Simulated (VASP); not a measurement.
Crystal: BP.

```xyz
2
Lattice="-0.0227 2.2683 2.2683 2.2683 -0.0227 2.2683 2.2456 2.2456 0.0000" Properties=species:S:1:pos:R:3 pbc="T T T"
B     0.0000    0.0000   -0.0035
P     1.1228    1.1228    1.1377
```

This cell differs from its parent crystal: shear xy strain -2.0%.

Base run:

| Item | Value |
| --- | --- |
| Program | VASP 6.6.1 |
| Functional | PBE |
| Potentials or basis | VASP PAW PBE potentials, release 64 (B, P) |
| Cutoff | 520 eV |
| k mesh | 10 × 10 × 10 |
| Occupations | fermi-dirac, width 0.02 eV |
| Spin | no spin polarisation |

Its results: band gap on the k mesh 1.12 eV (least direct gap 3.15 eV); pressure 1.1 GPa.

Task: The run is repeated on the same cell with these changes: functional from PBE to r2SCAN; occupations from fermi-dirac, width 0.02 eV to gaussian, width 0.01 eV. What comes out?

Result: Band gap on the k mesh 1.32 eV (least direct gap 3.38 eV); pressure -0.5 GPa.

Caveats: the PAW data sets were made with another functional, which shifts forces and pressure a little (at least some runs).

A k mesh can miss the band edges.

Wall time of the runs with 2 atoms in the input: PBE single point, 18 s; r2SCAN single point, 61 s. They ran on one MPI rank of Intel Xeon Platinum 8488C (Sapphire Rapids). Launch command: `mpirun -np 1 vasp_std > vasp.out`. The times give a sense of scale, and aren't a controlled comparison. The hosts were shared with other jobs, which can slow a run.
